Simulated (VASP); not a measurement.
Input of a VASP 6.6.1 run:

File POSCAR:

```
MgSe
1.0
    4.2214671944      0.0000002887      0.0000000000
   -2.1107338472      3.6558976873      0.0000000000
    0.0000000000      0.0000000000      6.8167180000
Mg Se
2 2
Direct
    0.6666666667      0.3333333333      0.4983120000
    0.3333333333      0.6666666667      0.9983120000
    0.6666666667      0.3333333333      0.8766880000
    0.3333333333      0.6666666667      0.3766880000
```

File INCAR.step1:

```
PREC = Accurate ; ENCUT = 520
ISMEAR = 0 ; SIGMA = 0.02
LREAL = False ; LASPH = True
NELM = 100 ; NBANDS = 16
GGA = PE ; ALGO = Normal
EDIFF = 1E-4 ; LWAVE = True
LCHARG = False
```

INCAR.step2

```
PREC = Accurate ; ENCUT = 520
EDIFF = 1E-6 ; ISMEAR = 0
SIGMA = 0.02 ; LREAL = False
LASPH = True ; NELM = 100
ALGO = Normal ; ISIF = 2
LWAVE = False ; LCHARG = False
METAGGA = R2SCAN ; LMIXTAU = True
NBANDS = 16 ; ISTART = 1
```

The input KPOINTS:

```
Automatic mesh
0
Gamma
  6 6 4
```

Potentials or basis: VASP PAW PBE potentials, release 64 (Mg, Se).

Launch:

```console
$ cat potpaw_PBE.64/Mg/POTCAR potpaw_PBE.64/Se/POTCAR > POTCAR
$ cp INCAR.step1 INCAR
$ mpirun -np 1 vasp_std > vasp.out
$ cp INCAR.step2 INCAR
$ mpirun -np 1 vasp_std > vasp.out
```

Task: Estimate the pressure.

Result: -0.2 GPa.

Task: What does it give for the band gap on the k mesh?

Result: 3.34 eV, direct.

Task: What does it give for the largest force?

Result: 0.005 eV/Å.

Forces in eV/Å, atoms in the order of the input:
```
Mg   0.000  0.000 -0.005
Mg   0.000  0.000 -0.005
Se   0.000  0.000  0.005
Se   0.000  0.000  0.005
```

Caveat: the PAW data sets were made with another functional, which shifts forces and pressure a little. r2SCAN opens gaps a little over a GGA but as a rule still falls short of measured ones.

Time and hardware: the r2SCAN single point behind this (4 atoms in its input) took 3.1 min (wall time) on one MPI rank of AMD EPYC 7R43 (Zen 3). The host was shared with other jobs, which can slow a run.
